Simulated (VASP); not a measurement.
# NaB in VASP: a series of runs

NaB is run at these levels: PBE; tasks: single point.

Program: VASP 6.6.1. These are calculated values, not measurements. Logs are shortened: lines on timing, memory, paths and dates and some standing lists are left out, and cuts for length are marked.

### 1 The cell of the first run

It takes space group Pm (No. 6, monoclinic). The conventional cell has a = 5.935 Å, b = 3.146 Å, c = 7.011 Å, α = 90.00°, β = 105.54°, γ = 90.00°. Na (site symmetry m) has 8 B at 2.60 to 2.84 Å and 4 Na at 2.64 to 3.15 Å within 3.4 Å. Na (site symmetry m) has 8 B at 2.61 to 2.89 Å and 4 Na at 2.64 to 3.15 Å within 3.4 Å. Na (site symmetry m) has 6 B at 2.61 to 3.10 Å and 5 Na at 2.72 to 3.22 Å within 3.4 Å. Within 3.5 Å of Na (site symmetry m) lie 6 B at 2.67 to 3.15 Å and 5 Na at 2.69 to 3.22 Å. B (site symmetry m) has 1 B at 1.59 Å within 2.1 Å. B (site symmetry m) has 2 B at 1.51 to 1.59 Å within 2.0 Å. B (site symmetry m) has 1 B at 1.48 Å within 2.0 Å. B (site symmetry m) has 2 B at 1.48 to 1.51 Å within 2.0 Å.

### 2 Single point, PBE

INCAR reads:

```
SYSTEM = NaB
ALGO = Normal ; EDIFF = 1E-6
ENCUT = 520 ; GGA = PE
ISIF = 2 ; ISMEAR = 0
LASPH = .True. ; LCHARG = .True.
LELF = .True. ; LREAL = .False.
LVHAR = .True. ; LWAVE = .False.
NBANDS = 30 ; NELM = 60
PREC = Accurate ; SIGMA = 0.1
```

KPOINTS reads:

```
k-points
0
Gamma
  4 6 4
  0 0 0
```

POSCAR reads:

```
NaB
1.0
    5.9349732841      0.0000000000      0.0000000000
    0.0000000000      3.1464681393      0.0000000000
   -1.8786455355      0.0000000000      6.7544610543
Na B
4 4
Direct
    0.7185474573      0.5000000000      0.8737557806
    0.2937673173      0.5000000000      0.6292179105
    0.7235572227      0.5000000000      0.2624924672
    0.2588790883      0.5000000000      0.2392182612
    0.3635562182      0.0000000000      0.9675104874
    0.1002088887      0.0000000000      0.8360060032
    0.6474695196      0.0000000000      0.5364686283
    0.8940142879      0.0000000000      0.6553304616
```

Potentials or basis: VASP PAW PBE potentials, release 64 (Na_pv, B).

On the command line:

```bash
cat potpaw_PBE.64/Na_pv/POTCAR potpaw_PBE.64/B/POTCAR > POTCAR
mpirun -np 1 vasp_std > vasp.out
```

OUTCAR:

```text
SYSTEM = NaB
   EDIFF = 1E-6
   ENCUT = 520
   GGA = PE
   ISIF = 2
   ISMEAR = 0
   LASPH = .True.
   LREAL = .False.
   NELM = 60
   PREC = Accurate

 ion  position               nearest neighbor table
   1  0.719  0.500  0.874-   2 2.64   3 2.72
   2  0.294  0.500  0.629-   1 2.64   4 2.69
   3  0.724  0.500  0.262-   1 2.72   4 2.72
   4  0.259  0.500  0.239-   2 2.69   3 2.72
   5  0.364  0.000  0.968-   6 1.59
   6  0.100  0.000  0.836-   8 1.51   5 1.59
   7  0.647  0.000  0.536-   8 1.48
   8  0.894  0.000  0.655-   7 1.48   6 1.51

  LATTYP: Found a simple monoclinic cell.
 ALAT       =     5.9349732841
 B/A-ratio  =     0.5301570856
 C/A-ratio  =     1.1812778581
 COS(beta)  =    -0.2679624950

  Lattice vectors:

 A1 = (   5.9349732841,   0.0000000000,   0.0000000000)
 A2 = (   0.0000000000,   3.1464681393,   0.0000000000)
 A3 = (  -1.8786455355,   0.0000000000,   6.7544610543)

Analysis of symmetry for initial positions (statically):
=====================================================================
 Subroutine PRICEL returns:
 Original cell was already a primitive cell.

 Routine SETGRP: Setting up the symmetry group for a
 simple monoclinic supercell.

 Subroutine GETGRP returns: Found  2 space group operations
 (whereof  2 operations were pure point group operations)
 out of a pool of  4 trial point group operations.

The static configuration has the point symmetry C_1h.

Analysis of symmetry for dynamics (positions and initial velocities):
=====================================================================
 Subroutine PRICEL returns:
 Original cell was already a primitive cell.

 Routine SETGRP: Setting up the symmetry group for a
 simple monoclinic supercell.

 Subroutine GETGRP returns: Found  2 space group operations
 (whereof  2 operations were pure point group operations)
 out of a pool of  4 trial point group operations.

The dynamic configuration has the point symmetry C_1h.

 Subroutine INISYM returns: Found  2 space group operations
 (whereof  2 operations are pure point group operations),
 and found     1 'primitive' translations

----------------------------------------------------------------------------------------

[... 106 lines left out ...]
   EDIFFG = 0.1E-04   stopping-criterion for IOM
   NSW    =      0    number of steps for IOM
   IBRION =     -1    ionic relax: 0-MD 1-quasi-New 2-CG
   NFREE  =      0    steps in history (QN), initial steepest desc. (CG)
   ISIF   =      2    stress and relaxation
   ISYM   =      2    0-nonsym 1-usesym 2-fastsym
   POTIM  = 0.5000    time-step for ionic-motion
   TEBEG  =    0.0;   TEEND  =   0.0 temperature during run
   PSTRESS=    0.0 pullay stress
   NELECT =      40.0000    total number of electrons
   NUPDOWN=      -1.0000    fix difference up-down
   EMIN   =  10.00;   EMAX   =-10.00  energy-range for DOS
   EFERMI =   0.00;   METHOD = LEGACY
   ISMEAR =     0;   SIGMA  =   0.10  broadening in eV -4-tet -1-fermi 0-gaus
   EFERMI_NEDOS =   21; number of points for ismear=-14 and -15
   IALGO  =     38    algorithm
   IMIX   =      4    mixing-type and parameters
     AMIX     =   0.40;   BMIX     =  1.00
     AMIX_MAG =   1.60;   BMIX_MAG =  1.00
  volume/ion in A,a.u.               =      15.77       106.40
  Fermi-wavevector in a.u.,A,eV,Ry     =   1.116393  2.109677 16.957404  1.246334
  Thomas-Fermi vector in A             =   2.253007
   LORBIT       =      0    0 simple, 1 ext, 2 COOP (PROOUT), +10 PAW based schemes
   GGA     = PE    functional components
   LHFCALC =     F    Hartree Fock is set to
   AEXX    =    0.0000 exact exchange contribution
   IVDW    =     0    specifies the selected vdW correction
   LEPSILON=     F    determine dielectric tensor
   LRPA    =     F    only Hartree local field effects (RPA)
 non-spin polarized calculation
 Gauss-broadening in eV      SIGMA  =   0.10
  energy-cutoff  :      520.00
  volume of cell :      126.13
 maximum number of plane-waves:      3424
 NGX is ok and might be reduce to    48
   NGX = 23   NGY = 11   NGZ = 27

 number of electron      40.0000021 magnetization

 Free energy of the ion-electron system (eV)
  ---------------------------------------------------
  ext. energy  EPLUGINS =         0.00000000
  ---------------------------------------------------
  free energy    TOTEN  =       -26.06722315 eV

  energy without entropy =      -26.05763138  energy(sigma->0) =      -26.06242726

 E-fermi :   2.0413     XC(G=0):  -8.7361

 val. band max:        2.0234612578   @ k =   0.0000   0.1667   0.5000
 cond. band min:       2.0447122690   @ k =   0.0000   0.0000   0.0000
 fundamental gap:      0.0212510112
 Fermi energy:         2.0413014168

 k-point     1 :       0.0000    0.0000    0.0000
  band No.  band energies     occupation
      1     -22.6646      2.00000
      2     -22.5408      2.00000
      3     -22.4669      2.00000
      4     -22.4147      2.00000
      5     -22.3347      2.00000
      6     -22.2888      2.00000
[... 781 lines left out ...]
     29       8.7943      0.00000
     30       9.1639      0.00000

 [... further k-points ...]

------------------------ aborting loop because EDIFF is reached ----------------------------------------

  FORCE on cell =-STRESS in cart. coord.  units (eV):
  Direction    XX          YY          ZZ          XY          YZ          ZX
  --------------------------------------------------------------------------------------
  -------------------------------------------------------------------------------------
  Total        4.6673841      3.6946318      6.1782544      0.0000000      0.0000000      2.3486374
  in kB       59.2858866     46.9298248     78.4772117      0.0000000      0.0000000     29.8327817
  external PRESSURE =      61.5643077 kB  Pullay stress =       0.0000000 kB

 VOLUME and BASIS-vectors are now :
 -----------------------------------------------------------------------------
  energy-cutoff  :      520.00
  volume of cell :      126.13
      direct lattice vectors                 reciprocal lattice vectors
     5.934973284  0.000000000  0.000000000     0.168492755  0.000000000  0.046863571
     0.000000000  3.146468139  0.000000000     0.000000000  0.317816662  0.000000000
    -1.878645536  0.000000000  6.754461054     0.000000000  0.000000000  0.148050302

 POSITION                                       TOTAL-FORCE (eV/Angst)
 -----------------------------------------------------------------------------------
      2.62308      1.57323      5.90175         0.225914      0.000000     -0.093577
      0.56142      1.57323      4.25003        -0.266159      0.000000      0.106986
      3.80116      1.57323      1.77300        -0.173034      0.000000      0.299409
      1.08703      1.57323      1.61579         0.246565      0.000000     -0.381072
      0.34009      0.00000      6.53501        -0.050564      0.000000     -0.103474
     -0.97582      0.00000      5.64677         1.992764      0.000000      2.228645
      2.83488      0.00000      3.62356        -2.608692      0.000000     -1.509988
      4.07482      0.00000      4.42640         0.633206      0.000000     -0.546929
 -----------------------------------------------------------------------------------
    total drift:                               -0.000069      0.000000      0.000098

  FREE ENERGIE OF THE ION-ELECTRON SYSTEM (eV)
  ---------------------------------------------------
  free  energy   TOTEN  =       -26.0672231493 eV

  energy  without entropy=      -26.0576313755  energy(sigma->0) =      -26.06242726
```

OSZICAR:

```text
N       E                     dE             d eps       ncg     rms          rms(c)
DAV:   1     0.370145288978E+03    0.37015E+03   -0.20145E+04  2406   0.145E+03
DAV:   2     0.923013323957E+00   -0.36922E+03   -0.35767E+03  2430   0.413E+02
DAV:   3    -0.313850259881E+02   -0.32308E+02   -0.31845E+02  3062   0.129E+02
DAV:   4    -0.323588197369E+02   -0.97379E+00   -0.96568E+00  2786   0.216E+01
DAV:   5    -0.323787182866E+02   -0.19899E-01   -0.19888E-01  3016   0.328E+00    0.943E+00
DAV:   6    -0.268514439687E+02    0.55273E+01   -0.94651E+00  2714   0.159E+01    0.448E+00
DAV:   7    -0.260882673372E+02    0.76318E+00   -0.48655E+00  2882   0.785E+00    0.179E+00
DAV:   8    -0.260757254067E+02    0.12542E-01   -0.49735E-01  2746   0.338E+00    0.104E+00
DAV:   9    -0.260696841644E+02    0.60412E-02   -0.55383E-02  2764   0.133E+00    0.513E-01
DAV:  10    -0.260674520932E+02    0.22321E-02   -0.88899E-03  2798   0.629E-01    0.905E-02
DAV:  11    -0.260672222795E+02    0.22981E-03   -0.23954E-03  3164   0.268E-01    0.535E-02
DAV:  12    -0.260672278716E+02   -0.55921E-05   -0.44032E-04  2706   0.105E-01    0.188E-02
DAV:  13    -0.260672223753E+02    0.54963E-05   -0.59054E-05  2808   0.407E-02    0.601E-03
DAV:  14    -0.260672231493E+02   -0.77401E-06   -0.75079E-06  2520   0.194E-02
   1 F= -.26067223E+02 E0= -.26062427E+02  d E =-.959177E-02
```

stdout:

```text
POSCAR found type information on POSCAR NaB
 POSCAR found :  2 types and       8 ions
 scaLAPACK will be used
 LDA part: xc-table for (Slater+PW92), standard interpolation
 POSCAR, INCAR and KPOINTS ok, starting setup
 FFT: planning ... GRIDC
 FFT: planning ... GRID_SOFT
 FFT: planning ... GRID
 WAVECAR not read
 entering main loop
```

Wall time 2.8 min (1 thread of AMD EPYC 7R43 (Zen 3), shared host); peak memory 0.24 GiB.

What came out:

- Free energy: -26.0672 eV
- Pressure: 6.2 GPa
- Largest force: 3.014 eV/Å
- Band gap on the k mesh: zero (band 20 reaches 3.01 eV, above the bottom of band 21 at 1.68 eV)

Forces in eV/Å, atoms in the order of the input:
```
Na   0.226  0.000 -0.094
Na  -0.266  0.000  0.107
Na  -0.173  0.000  0.299
Na   0.247  0.000 -0.381
B   -0.051  0.000 -0.103
B    1.993  0.000  2.229
B   -2.609  0.000 -1.510
B    0.633  0.000 -0.547
```

Stress tensor (GPa, compression positive):
```
5.93 0.00 2.98
0.00 4.69 0.00
2.98 0.00 7.85
```

Caveat: forces of over 1 eV/Å act on the atoms, so gaps and moduli don't describe the material at rest.

### 3 Single point, PBE

This run uses another cell than the first one, of 17.32 Å³/atom, 1.099 times its volume.

INCAR reads:

```
PREC = Accurate
ENCUT = 520
EDIFF = 1E-7
ISMEAR = 0
SIGMA = 0.1
LREAL = False
LASPH = True
NELM = 80
ALGO = Normal
ISIF = 2
LWAVE = False
LCHARG = False
GGA = PE
NBANDS = 30
```

KPOINTS reads:

```
regular mesh
0
Gamma
  4 6 4
```

POSCAR reads:

```
NaB
1.0
    6.1163073127      0.0000000000     -0.5503485077
    0.0000000000      3.3623679853      0.0000000000
   -2.5623840682      0.0000000000      6.9680858759
Na B
4 4
Direct
    0.7391767459      0.5000000000      0.8725726216
    0.2607869165      0.5000000000      0.6274116174
    0.7340891058      0.5000000000      0.3061025497
    0.2659358140      0.5000000000      0.1939110767
    0.4142170496      0.0000000000      0.9723674133
    0.1323814267      0.0000000000      0.8400583370
    0.5857928862      0.0000000000      0.5276255299
    0.8676200552      0.0000000000      0.6599508544
```

Potentials or basis: VASP PAW PBE potentials, release 64 (Na_pv, B).

On the command line:

```bash
cat potpaw_PBE.64/Na_pv/POTCAR potpaw_PBE.64/B/POTCAR > POTCAR
mpirun -np 1 vasp_std > vasp.out
```

It took 3.8 min on 1 thread of AMD EPYC 7R43 (Zen 3), shared host; peak memory 0.29 GiB.

It converged, with:

- Free energy: -26.8831 eV
- Pressure: 0.2 GPa
- Largest force: 0.015 eV/Å
- Band gap on the k mesh: zero (band 20 reaches 2.20 eV, above the bottom of band 21 at 0.92 eV)

Forces on the atoms (eV/Å):
```
Na  -0.002  0.000  0.011
Na   0.002  0.000 -0.011
Na  -0.007  0.000  0.001
Na   0.006  0.000 -0.001
B    0.003  0.000  0.004
B   -0.004  0.000  0.015
B   -0.003  0.000 -0.004
B    0.004  0.000 -0.015
```

Stress tensor (GPa, compression positive):
```
 0.19  0.00 -0.15
 0.00  0.18  0.00
-0.15  0.00  0.18
```

Levels at points of the mesh, in eV from the Fermi level:
```tsv
k point	band 18	band 19	band 20	band 21	band 22	band 23
(0.00, 0.00, 0.00)	-2.00	-1.90	0.41	0.60	2.18	2.30
(0.50, 0.00, 0.00)	-2.11	0.03	0.65	1.02	1.07	2.15
(0.00, 0.50, 0.00)	-1.37	-0.89	-0.72	-0.63	0.60	2.80
(0.50, 0.50, 0.00)	-1.98	-1.24	-0.56	0.68	0.85	2.09
(0.00, 0.00, 0.50)	-1.85	-0.29	0.36	0.62	1.66	2.02
(0.50, 0.00, 0.50)	-1.49	-0.74	0.55	0.63	2.18	2.23
(0.00, 0.50, 0.50)	-1.80	-0.89	-0.83	0.54	0.94	2.11
(0.50, 0.50, 0.50)	-1.69	-0.80	-0.53	0.27	0.57	1.66
```
